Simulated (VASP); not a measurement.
# BeCd2O3 (P1) in VASP: relaxation of cell and atoms with PBEsol

Aim: the relaxation of cell and atoms of BeCd2O3 with PBEsol.

All numbers are computed with VASP 6.6.1; they aren't measurements. Logs are shortened: lines on timing, memory, paths and dates and some standing lists are left out, and cuts for length are marked.

## Step 1: The cell of the first run

The typed cell holds 6 atoms: a = 4.780 Å, b = 4.770 Å, c = 3.626 Å, α = 90.64°, β = 90.86°, γ = 106.99°.

## Step 2: Relaxation of cell and atoms, PBEsol

INCAR

```
SYSTEM = BeCd2O3
ALGO = Normal ; EDIFF = 1E-7
EDIFFG = -0.01 ; ENCUT = 800
GGA = PS ; GGA_COMPAT = .FALSE.
IBRION = 2 ; ISIF = 3
ISMEAR = -1 ; KPAR = 8
LASPH = .TRUE. ; LCHARG = .FALSE.
LREAL = .FALSE. ; LWAVE = .FALSE.
NELM = 120 ; NELMIN = 4
NSW = 100 ; PREC = Accurate
SIGMA = 0.05
```

KPOINTS

```
k-points
0
G
  4 4 6
  0 0 0
```

POSCAR

```
BeCd2O3
1.0
    2.8444847176     -3.8411470169     -0.0358518770
    2.8364151205      3.8351525664     -0.0268076019
   -0.0396424665      0.0042505505      3.6257471817
Be Cd O
1 2 3
Direct
   -0.0091743651      0.0069075586     -0.0001717117
    0.4857967797     -0.0044052530      0.5047672468
    0.0042692991      0.5060491476      0.5081338367
    0.8247710110      0.1902883036      0.0174761715
    0.1914368905      0.8250096067     -0.0057444578
    0.4990441066      0.4944165177      0.4987089890
```

Potentials or basis: VASP PAW PBE potentials, release 64 (Be, Cd, O).

Started as:

```sh
$ cat potpaw_PBE.64/Be/POTCAR potpaw_PBE.64/Cd/POTCAR potpaw_PBE.64/O/POTCAR > POTCAR
$ mpirun -np 8 vasp_std > vasp.out
```

OUTCAR:

```text
SYSTEM = BeCd2O3
   EDIFF = 1E-7
   EDIFFG = -0.01
   ENCUT = 800
   GGA = PS
   IBRION = 2
   ISIF = 3
   ISMEAR = -1
   LASPH = .TRUE.
   LREAL = .FALSE.
   NELM = 120
   NELMIN = 4
   NSW = 100
   PREC = Accurate

 ion  position               nearest neighbor table
   1  0.991  0.007  1.000-   4 1.34   5 1.47   2 2.97   3 2.98   3 2.98   3 2.98   2 2.98   2 3.00
                             2 3.04   3 3.05
   2  0.486  0.996  0.505-   5 2.29   5 2.30   6 2.36   6 2.41   4 2.42   4 2.44   3 2.76   3 2.92
                             1 2.97   1 2.98   1 3.00   1 3.04
   3  0.004  0.506  0.508-   4 2.30   5 2.31   6 2.38   6 2.40   4 2.40   5 2.43   2 2.76   2 2.92
                             1 2.98   1 2.98   1 2.98   1 3.05
   4  0.825  0.190  0.017-   1 1.34   3 2.30   3 2.40   2 2.42   2 2.44
   5  0.191  0.825  0.994-   1 1.47   2 2.29   2 2.30   3 2.31   3 2.43
   6  0.499  0.494  0.499-   2 2.36   3 2.38   3 2.40   2 2.41

  LATTYP: Found a triclinic cell.
 ALAT       =     5.6812485524
 B/A-ratio  =     0.8396311963
 C/A-ratio  =     0.6382340696
 COS(alpha) =     0.0111779553
 COS(beta)  =     0.0219620113
 COS(gamma) =     0.5937943287

  Lattice vectors:

 A1 = (  -5.6808998381,   0.0059944505,   0.0626594789)
 A2 = (  -2.8364151205,  -3.8351525664,   0.0268076019)
 A3 = (  -0.0396424665,   0.0042505505,   3.6257471817)

Analysis of symmetry for initial positions (statically):
=====================================================================
 Subroutine PRICEL returns:
 Original cell was already a primitive cell.

 Routine SETGRP: Setting up the symmetry group for a
 triclinic supercell.

 Subroutine GETGRP returns: Found  1 space group operations
 (whereof  1 operations were pure point group operations)
 out of a pool of  2 trial point group operations.

The static configuration has the point symmetry C_1 .

Analysis of symmetry for dynamics (positions and initial velocities):
=====================================================================
 Subroutine PRICEL returns:
 Original cell was already a primitive cell.

 Routine SETGRP: Setting up the symmetry group for a
 triclinic supercell.

 Subroutine GETGRP returns: Found  1 space group operations
 (whereof  1 operations were pure point group operations)
 out of a pool of  2 trial point group operations.

The dynamic configuration has the point symmetry C_1 .

 Subroutine INISYM returns: Found  1 space group operations
 (whereof  1 operations are pure point group operations),
 and found     1 'primitive' translations

----------------------------------------------------------------------------------------

                                     Primitive cell

  volume of cell :      79.0466

  direct lattice vectors                    reciprocal lattice vectors
     2.844484718 -3.841147017 -0.035851877     0.175914079 -0.130088620  0.002075880
     2.836415120  3.835152566 -0.026807602     0.176185666  0.130454224  0.001773409
    -0.039642467  0.004250551  3.625747182     0.003042122 -0.000321797  0.275838859

  length of vectors
     4.779831490  4.770153519  3.625966384     0.218799272  0.219232385  0.275855821

  position of ions in fractional coordinates (direct lattice)
     0.990825635  0.006907559  0.999828288
     0.485796780  0.995594747  0.504767247
     0.004269299  0.506049148  0.508133837
     0.824771011  0.190288304  0.017476172
     0.191436891  0.825009607  0.994255542
     0.499044107  0.494416518  0.498708989

  ion indices of the primitive-cell ions
   primitive index   ion index
                 1           1
                 2           2
                 3           3
                 4           4
                 5           5
                 6           6

----------------------------------------------------------------------------------------

 KPOINTS: k-points

Automatic generation of k-mesh.
 Grid dimensions read from file:
 generate k-points for:    4    4    6

 Generating k-lattice:

  Cartesian coordinates                     Fractional coordinates (reciprocal lattice)
     0.043978520 -0.032522155  0.000518970     0.250000000  0.000000000  0.000000000
     0.044046417  0.032613556  0.000443352     0.000000000  0.250000000  0.000000000
     0.000507020 -0.000053633  0.045973143     0.000000000  0.000000000  0.166666667

  Length of vectors
     0.054699818  0.054808096  0.045975970

  Shift w.r.t. Gamma in fractional coordinates (k-lattice)
     0.000000000  0.000000000  0.000000000

 Subroutine IBZKPT returns following result:
 ===========================================

 Found     52 irreducible k-points:

 Following reciprocal coordinates:
            Coordinates               Weight
  0.000000  0.000000  0.000000      1.000000
  0.250000 -0.000000  0.000000      2.000000
  0.500000 -0.000000  0.000000      1.000000
  0.000000  0.250000  0.000000      2.000000
  0.250000  0.250000 -0.000000      2.000000
  0.500000  0.250000 -0.000000      2.000000
[... 16 lines left out ...]
  0.000000 -0.250000  0.166667      2.000000
  0.250000 -0.250000  0.166667      2.000000
 [... further k-points ...]
   k-points           NKPTS =     52   k-points in BZ     NKDIM =     52   number of bands    NBANDS=     26
   number of dos      NEDOS =    301   number of ions     NIONS =      6
   total plane-waves  NPLWV =  82944
   dimension x,y,z NGX =    48 NGY =   48 NGZ =   36
   dimension x,y,z NGXF=    96 NGYF=   96 NGZF=   72
   ions per type =               1   2   3
   NGX,Y,Z   is equivalent  to a cutoff of  16.69, 16.73, 16.51 a.u.
   NGXF,Y,Z  is equivalent  to a cutoff of  33.39, 33.46, 33.01 a.u.
 SYSTEM =  BeCd2O3
   PREC   = accura    normal or accurate (medium, high low for compatibility)
   ISTART =      0    job   : 0-new  1-cont  2-samecut
   ICHARG =      2    charge: 1-file 2-atom 10-const
   ISPIN  =      1    spin polarized calculation?
   LNONCOLLINEAR =      F non collinear calculations
   LSORBIT =      F    spin-orbit coupling
   LASPH  =      T    aspherical Exc in radial PAW
   ENCUT  =  800.0 eV  58.80 Ry    7.67 a.u.  11.02 11.00  8.36*2*pi/ulx,y,z
   NELM   =    120;   NELMIN=  4; NELMDL= -5     # of ELM steps
   EDIFF  = 0.1E-06   stopping-criterion for ELM
   LREAL  =      F    real-space projection
   EDIFFG = -.1E-01   stopping-criterion for IOM
   NSW    =    100    number of steps for IOM
   IBRION =      2    ionic relax: 0-MD 1-quasi-New 2-CG
   NFREE  =      1    steps in history (QN), initial steepest desc. (CG)
   ISIF   =      3    stress and relaxation
   ISYM   =      2    0-nonsym 1-usesym 2-fastsym
   POTIM  = 0.5000    time-step for ionic-motion
   TEBEG  =    0.0;   TEEND  =   0.0 temperature during run
   PSTRESS=    0.0 pullay stress
   NELECT =      44.0000    total number of electrons
   NUPDOWN=      -1.0000    fix difference up-down
   EMIN   =  10.00;   EMAX   =-10.00  energy-range for DOS
   EFERMI =   0.00;   METHOD = LEGACY
   ISMEAR =    -1;   SIGMA  =   0.05  broadening in eV -4-tet -1-fermi 0-gaus
   EFERMI_NEDOS =   21; number of points for ismear=-14 and -15
   IALGO  =     38    algorithm
   IMIX   =      4    mixing-type and parameters
     AMIX     =   0.40;   BMIX     =  1.00
     AMIX_MAG =   1.60;   BMIX_MAG =  1.00
  volume/ion in A,a.u.               =      13.17        88.91
  Fermi-wavevector in a.u.,A,eV,Ry     =   1.346681  2.544858 24.674836  1.813549
  Thomas-Fermi vector in A             =   2.474493
   LORBIT       =      0    0 simple, 1 ext, 2 COOP (PROOUT), +10 PAW based schemes
   GGA     = PS    functional components
   LHFCALC =     F    Hartree Fock is set to
   AEXX    =    0.0000 exact exchange contribution
   IVDW    =     0    specifies the selected vdW correction
   LEPSILON=     F    determine dielectric tensor
   LRPA    =     F    only Hartree local field effects (RPA)
 conjugate gradient relaxation of ions
 non-spin polarized calculation
  energy-cutoff  :      800.00
  volume of cell :       79.05
 maximum number of plane-waves:      4094
 NGX is ok and might be reduce to    48

--------------------------------------- Ionic step        1  -------------------------------------------

 number of electron      43.9999999 magnetization

 Free energy of the ion-electron system (eV)
  ---------------------------------------------------
  ext. energy  EPLUGINS =         0.00000000
  ---------------------------------------------------
  free energy    TOTEN  =       -28.21138908 eV

  energy without entropy =      -28.20733357  energy(sigma->0) =      -28.20936132

------------------------ aborting loop because EDIFF is reached ----------------------------------------

  FORCE on cell =-STRESS in cart. coord.  units (eV):
  Direction    XX          YY          ZZ          XY          YZ          ZX
  --------------------------------------------------------------------------------------
  -------------------------------------------------------------------------------------
  Total        0.8842645      2.8683777      0.5071557      0.2117926      0.3803422      0.2343442
  in kB       17.9229557     58.1384964     10.2794244      4.2927751      7.7090704      4.7498693
  external PRESSURE =      28.7802922 kB  Pullay stress =       0.0000000 kB
[... 101 lines left out ...]
  FREE ENERGIE OF THE ION-ELECTRON SYSTEM (eV)
  ---------------------------------------------------
  free  energy   TOTEN  =       -28.3501525424 eV

  energy  without entropy=      -28.3459519641  energy(sigma->0) =      -28.34805225

[... ionic steps 4 to 83 ...]

--------------------------------------- Ionic step       84  -------------------------------------------

 number of electron      44.0000001 magnetization

------------------------ aborting loop because EDIFF is reached ----------------------------------------

  FORCE on cell =-STRESS in cart. coord.  units (eV):
  Direction    XX          YY          ZZ          XY          YZ          ZX
  --------------------------------------------------------------------------------------
  -------------------------------------------------------------------------------------
  Total       -0.0007878      0.0253096      0.0116804     -0.0143467     -0.0113660      0.0089288
  in kB       -0.0183951      0.5909497      0.2727233     -0.3349792     -0.2653831      0.2084767
  external PRESSURE =       0.2817593 kB  Pullay stress =       0.0000000 kB
[... 65 lines left out ...]
  energy  without entropy=      -30.9848090866  energy(sigma->0) =      -30.98497054

--------------------------------------- Ionic step       86  -------------------------------------------

 number of electron      44.0000001 magnetization

 Free energy of the ion-electron system (eV)
  ---------------------------------------------------
  ext. energy  EPLUGINS =         0.00000000
  ---------------------------------------------------
  free energy    TOTEN  =       -30.98516619 eV

  energy without entropy =      -30.98484122  energy(sigma->0) =      -30.98500371

 E-fermi :   2.3445     XC(G=0): -11.5725

 val. band max:        2.1138449482   @ k =   0.0000   0.0000   0.0000
 cond. band min:       2.5209226227   @ k =   0.0000   0.0000   0.0000
 fundamental gap:      0.4070776745
 Fermi energy:         2.3444904814

 k-point     1 :       0.0000    0.0000    0.0000
  band No.  band energies     occupation
      1     -15.7062      2.00000
      2     -14.5956      2.00000
      3     -14.5740      2.00000
      4      -5.5329      2.00000
      5      -5.5172      2.00000
      6      -5.0073      2.00000
[... 685 lines left out ...]
     25       9.1485      0.00000
     26      10.5277      0.00000

 [... further k-points ...]
[... 5 lines left out ...]
  --------------------------------------------------------------------------------------
  -------------------------------------------------------------------------------------
  Total       -0.0054719     -0.0061795     -0.0009712      0.0022663      0.0001277      0.0077722
  in kB       -0.1277221     -0.1442363     -0.0226691      0.0528987      0.0029808      0.1814124
  external PRESSURE =      -0.0982092 kB  Pullay stress =       0.0000000 kB
[... 21 lines left out ...]
  FREE ENERGIE OF THE ION-ELECTRON SYSTEM (eV)
  ---------------------------------------------------
  free  energy   TOTEN  =       -30.9851661914 eV

  energy  without entropy=      -30.9848412221  energy(sigma->0) =      -30.98500371

 reached required accuracy - stopping structural energy minimisation
```

Wall time 27 min (8 MPI ranks of AMD EPYC 7R13 (Zen 3), shared host); peak memory 0.46 GiB.

What came out:

| Property | Result |
| --- | --- |
| Free energy | -30.9852 eV |
| Relaxed volume | 11.44 Å³/atom |
| Relaxed cell | a = 5.141 Å, b = 5.141 Å, c = 2.994 Å, α = 89.99°, β = 90.03°, γ = 119.83° |
| Space group after relaxing (to 0.1 Å) | Amm2 (No. 38) |
| Energy gained by relaxing | 462.3 meV/atom |
| Ionic steps | 86 |
| Pressure after relaxing | 0.0 GPa |
| Largest force after relaxing | 0.007 eV/Å |
| Band gap on the k mesh | 0.41 eV |

Forces on the atoms (eV/Å):
```
Be   0.005 -0.002 -0.004
Cd   0.004 -0.004  0.004
Cd  -0.003  0.001 -0.003
O   -0.001  0.000  0.004
O   -0.005  0.003 -0.003
O   -0.001  0.002  0.002
```

The path:
| step | energy change (eV) | largest force (eV/Å) | pressure (GPa) | volume (Å³) |
| --- | --- | --- | --- | --- |
| 1 | 0.0000 | 3.7865 | 2.88 | 79.05 |
| 4 | -0.1407 | 0.7526 | 0.71 | 79.65 |
| 7 | -0.1695 | 0.2917 | -0.92 | 80.53 |
| 10 | -0.1801 | 0.2095 | 0.21 | 79.85 |
| 13 | -0.1832 | 0.0571 | 0.30 | 79.62 |
| 16 | -0.1844 | 0.0380 | -0.10 | 79.96 |
| 19 | -0.1849 | 0.1261 | 0.12 | 79.85 |
| 22 | -0.1856 | 0.0696 | 0.10 | 79.81 |
| 25 | -0.1859 | 0.0770 | -0.03 | 79.85 |
| 28 | -0.1884 | 0.0980 | -0.10 | 79.93 |
| 31 | -0.2136 | 0.3886 | -1.48 | 80.57 |
| 34 | -0.2187 | 0.7752 | -2.47 | 80.81 |
| 37 | -0.2190 | 0.7969 | -2.52 | 80.82 |
| 40 | -0.2207 | 0.9963 | -2.93 | 80.87 |
| 43 | -0.2338 | 1.0251 | -2.86 | 80.68 |
| 46 | -0.3431 | 1.5655 | -3.09 | 79.05 |
| 49 | -0.4961 | 2.6057 | -4.58 | 75.51 |
| 52 | -0.6224 | 2.4387 | -3.92 | 73.63 |
| 55 | -1.2672 | 1.3871 | 2.24 | 68.91 |
| 58 | -1.8174 | 1.8312 | 1.77 | 68.89 |
| 61 | -2.2924 | 1.1035 | -2.89 | 71.22 |
| 64 | -2.5571 | 0.4586 | 0.02 | 69.76 |
| 67 | -2.6619 | 0.5527 | 0.42 | 69.07 |
| 70 | -2.7436 | 0.2645 | -0.67 | 69.13 |
| 73 | -2.7614 | 0.2432 | 1.02 | 68.27 |
| 76 | -2.7711 | 0.0514 | 0.00 | 68.65 |
| 79 | -2.7730 | 0.0503 | -0.13 | 68.69 |
| 82 | -2.7736 | 0.0216 | -0.15 | 68.70 |
| 85 | -2.7737 | 0.0155 | 0.04 | 68.61 |
| 86 | -2.7738 | 0.0070 | -0.01 | 68.64 |

Final structure:
```yaml
crystal:
  lattice:
    - [2.59798, -4.43554, -0.07107]
    - [2.55586, 4.46024, 0.07571]
    - [-0.00351, -0.04804, 2.99348]
  atoms:
    - { symbol: Be, position: [0.80036, 0.80407, 0.00398] }
    - { symbol: Cd, position: [0.48166, 0.13862, 0.50343] }
    - { symbol: Cd, position: [0.13497, 0.48547, 0.50438] }
    - { symbol: O, position: [0.82575, 0.13532, 0.00364] }
    - { symbol: O, position: [0.13170, 0.82946, 0.00407] }
    - { symbol: O, position: [0.62170, 0.62532, 0.50368] }
```

Caveat: semilocal functionals underestimate gaps, and a narrow one can read as zero; a cell axis changed by over 15 % at a fixed basis, so the end point is rough; the PAW data sets were made with another functional, which shifts forces and pressure a little.
